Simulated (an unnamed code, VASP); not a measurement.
Two plane-wave programs on Mn

The input INCAR:

```
PREC = Accurate
ENCUT = 520
EDIFF = 1E-6
ISMEAR = -1
SIGMA = 0.1
LREAL = F
LASPH = T
NELM = 100
ALGO = Normal
ISIF = 2
LWAVE = F
LCHARG = F
NBANDS = 20
```

File KPOINTS:

```
Automatic mesh
0
Gamma
  17 17 9
```

The input POSCAR:

```
Mn
1.0
   -1.3616424012      1.6569355124      1.2144920607
    1.6569355124     -1.3616424012      1.2144920607
    2.7690629918      2.7690629918     -0.6736621868
Mn
2
Direct
    0.0416635149      0.9583364851      0.0000000000
    0.7083364851      0.2916635149      0.5000000000
```

Input for the unnamed code:

```yaml
crystal:
  lattice:
    - [-1.3616424012, 1.6569355124, 1.2144920607]
    - [1.6569355124, -1.3616424012, 1.2144920607]
    - [2.7690629918, 2.7690629918, -0.6736621868]
  atoms:
    - { symbol: Mn, position: [0.0416635149, 0.9583364851, 0.0] }
    - { symbol: Mn, position: [0.7083364851, 0.2916635149, 0.5] }
hamiltonian:
  xc: lda
  pseudopotentials:
    kind: paw
    paw:
      Mn: "pseudopotentials/Mn.paw"
basis:
  ecutwfc: 420
  fft_grid_basis: typed
kpoints:
  mp_grid: { grid: [17, 17, 9], shift: [0, 0, 0] }
magnetization:
  spin_polarized: false
scf:
  occupations: { method: fermi_dirac, width: 0.1 }
  lower_state_search: "off"
output:
  stress: true
```

Alike in both runs: task single point; functional LDA; k mesh 17 × 17 × 9; occupations fermi-dirac, width 0.1 eV; no spin polarisation.

```csv
,VASP,unnamed code
version,VASP 6.6.1,unnamed code
potentials or method,"VASP PAW LDA potentials, release 64 (Mn_pv), cutoff 520 eV","plane waves (420 eV) with PAW, scalar-relativistic"
valence electrons in the cell,26,30
```

The unnamed code gave:

- pressure (GPa): -11.8
- traceless stress, the component that is largest in VASP (GPa): -0.02

Task: Which values does VASP return?

Result: Pressure (GPa): -11.5; traceless stress, the component that is largest in VASP (GPa): -0.09.

LDA's correlation is that of Perdew and Zunger in VASP and of Perdew and Wang (1992) in the unnamed code. VASP's potentials hold 26 valence electrons a cell and the unnamed code's 30, so a difference there can come from the potentials and not from the codes. The unnamed code's warnings: near symmetry operations not taken.
